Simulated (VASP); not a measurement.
Here is a VASP 6.6.1 calculation.

File INCAR:

```
PREC     = Accurate       # precision mode
ENCUT    = 520            # plane-wave cutoff, eV
EDIFF    = 1E-6           # SCF threshold, eV
ISMEAR   = -1             # smearing method
SIGMA    = 0.1            # smearing width, eV
LREAL    = F              # projectors in reciprocal space
LASPH    = T              # aspherical terms in the spheres
NELM     = 60             # most SCF steps
ALGO     = Normal         # electronic algorithm
ISIF     = 2              # what is computed and relaxed
LWAVE    = F              # write WAVECAR
LCHARG   = F              # write CHGCAR
GGA      = RP             # functional
NBANDS   = 22             # bands
```

Contents of KPOINTS:

```
Automatic mesh
0
Gamma
  10 10 15
```

POSCAR

```
Ni
1.0
    4.0320739648      0.0000000000      0.0000000000
   -2.0160369824      3.4918784835      0.0000000000
    0.0000000000      0.0000000000      2.4269998947
Ni
3
Direct
    0.0000000000      1.0000000000      0.0000000000
    0.3333333333      0.6666666667      0.5000000000
    0.6666666667      0.3333333333      0.5000000000
```

Potentials or basis: VASP PAW PBE potentials, release 64 (Ni).

Command:

```sh
$ cat potpaw_PBE.64/Ni/POTCAR > POTCAR
$ mpirun -np 1 vasp_std > vasp.out
```

(1) What does it give for the pressure?

(2) What does it give for the band gap on the k mesh?

Answers

(1) 0.2 GPa.

(2) zero (band 15 reaches 9.10 eV, above the bottom of band 16 at 8.56 eV).

Caveat: the PAW data sets were made with another functional, which shifts forces and pressure a little; the run has no spin polarisation.

Timing: the RPBE single point behind this (3 atoms in its input) took 67 s (wall time) on one MPI rank of Intel Xeon Platinum 8259CL (Skylake/Cascade Lake). The host was shared with other jobs.
